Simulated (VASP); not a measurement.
# TiN: single point with PBE

The system is TiN.

```xyz
2
Lattice="0.0000 2.1190 2.1190 2.1190 0.0000 2.1190 2.1190 2.1190 0.0000" Properties=species:S:1:pos:R:3 pbc="T T T"
Ti    0.0000    0.0000    0.0000
N     2.1190    2.1190    2.1190
```

| Item | Value |
| --- | --- |
| Program | VASP 6.6.1 |
| Task | single point |
| Functional | PBE |
| Potentials or basis | VASP PAW PBE potentials, release 64 (Ti_sv, N) |
| Cutoff | 600 eV |
| k mesh | 8 × 8 × 8 |
| Occupations | gaussian, width 0.1 eV |
| Spin | no spin polarisation |
| Dipole correction | no |
| Further INCAR settings | ALGO = Normal; EDIFF = 1e-06; NBANDS = 16 |

```
Pressure               : 2.3 GPa
Band gap on the k mesh : zero (an odd number of electrons rules out a gap without spin polarisation)
```

Levels at points of the mesh, in eV from the Fermi level:
| k point | band 7 | band 8 | band 9 | band 10 | band 11 | band 12 |
| --- | --- | --- | --- | --- | --- | --- |
| (0.00, 0.00, 0.00) | -2.07 | -2.07 | -0.63 | -0.63 | -0.63 | 0.57 |
| (0.50, 0.00, 0.00) | -5.51 | -5.51 | 1.68 | 1.68 | 2.35 | 5.73 |
| (0.50, 0.50, 0.00) | -3.26 | -3.26 | -3.09 | 1.63 | 2.38 | 2.38 |

It used 8.3 s of CPU time on 1 thread of Intel(R) Xeon(R) Processor (Emerald Rapids) (shared host).

Caveat: an odd number of electrons without spin polarisation forces a metal; a magnetic or distorted state may lie lower.
